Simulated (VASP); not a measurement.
Crystal: LaB6.

```xyz
7
Lattice="2.5925 1.4968 3.3550 -2.5925 1.4968 3.3550 0.0000 -2.9936 3.3550" Properties=species:S:1:pos:R:3 pbc="T T T"
La    0.0000    0.0000    0.0000
B     0.6894   -0.3981    6.3737
B     0.0000    0.7961    6.3737
B    -0.6894   -0.3981    6.3737
B    -0.6894    0.3981    3.6914
B     0.6894    0.3981    3.6914
B     0.0000   -0.7961    3.6914
```

The cell was generated, and may not be a known phase.

```yaml
Program: VASP 6.6.1
Task: relaxation of cell and atoms
Functional: PBE
Potentials_or_basis: VASP PAW PBE potentials, release 64 (La, B)
Cutoff: 500 eV
k_mesh: 4 × 4 × 4
Occupations: gaussian, width 0.2 eV
Spin: no spin polarisation
```

At the start: pressure 66.3 GPa; volume 11.16 Å³/atom.

**Question.** Where does the relaxation end?

**Answer.** Over 32 steps the energy falls by 2026.5 meV/atom and the volume is 13.06 Å³/atom (+17.0 %); space group R-3m (No. 166, to 0.1 Å) before and after.

The path:
```csv
step,energy change (eV),largest force (eV/Å),pressure (GPa),volume (Å³)
1,0.0000,10.6097,66.30,78.12
2,1.8640,1.9095,-3.52,139.05
3,1.2467,2.2404,-3.47,132.72
4,0.5447,2.6301,-3.24,126.51
5,-3.0888,4.4480,4.04,100.86
6,-4.5008,4.0176,12.97,89.13
7,-4.4775,2.3083,23.20,83.53
8,-4.5848,3.6160,16.05,87.03
9,-7.8588,1.8504,-3.94,106.86
10,-8.0720,1.6659,-8.16,113.64
11,-8.9694,1.2564,-0.24,103.97
12,-8.9802,1.5089,0.89,103.12
13,-9.7156,2.3396,1.56,99.14
14,-11.2907,3.6726,5.86,90.65
15,-8.1200,9.7385,71.66,71.99
16,-11.3236,4.1237,8.83,87.99
17,-11.9149,5.7253,24.75,80.20
18,-11.9222,5.2452,18.66,82.31
19,-12.2632,4.9527,19.55,81.70
20,-12.6896,4.1166,26.20,79.68
21,-13.0390,3.3355,22.03,80.67
22,-13.7178,1.5151,11.12,83.69
23,-13.7817,1.9401,-4.46,89.96
24,-13.9287,1.2497,1.06,87.32
25,-13.9319,1.1588,2.06,86.90
26,-13.9745,1.0403,1.91,87.23
27,-14.0769,0.6665,1.56,88.19
28,-14.1611,0.1851,1.37,90.15
29,-14.1753,0.0831,0.52,90.70
30,-14.1836,0.1113,-0.89,91.69
31,-14.1837,0.0954,-0.73,91.59
32,-14.1858,0.0563,-0.38,91.42
```

Final structure:
```
La B
1.0
     3.40189    1.96408    2.28041
    -3.40189    1.96408    2.28041
     0.00000   -3.92816    2.28041
La B
1 6
Cartesian
  0.0000 0.0000 0.0000
  0.8735 -0.5043 4.1076
  0.0000 1.0086 4.1076
  -0.8735 -0.5043 4.1076
  -0.8735 0.5043 2.7336
  0.8735 0.5043 2.7336
  0.0000 -1.0086 2.7336
```

Caveat: the k points lie up to 0.35 Å⁻¹ apart in the final cell, too coarse for converged energies and pressures of a metal; the volume moved by over 15 % at a fixed basis, so the end points are rough; an odd number of electrons without spin polarisation forces a metal; a magnetic or distorted state may lie lower; the relaxation stopped at a loose force limit of 0.08 eV/Å, so its end isn't a converged minimum.

The PBE cell relaxation behind this (7 atoms in its input) took 22 min of wall time on one MPI rank of Intel Xeon 8481C. The command was `mpirun -np 1 vasp_std > vasp.out`. The host was shared with other jobs, which can slow a run.
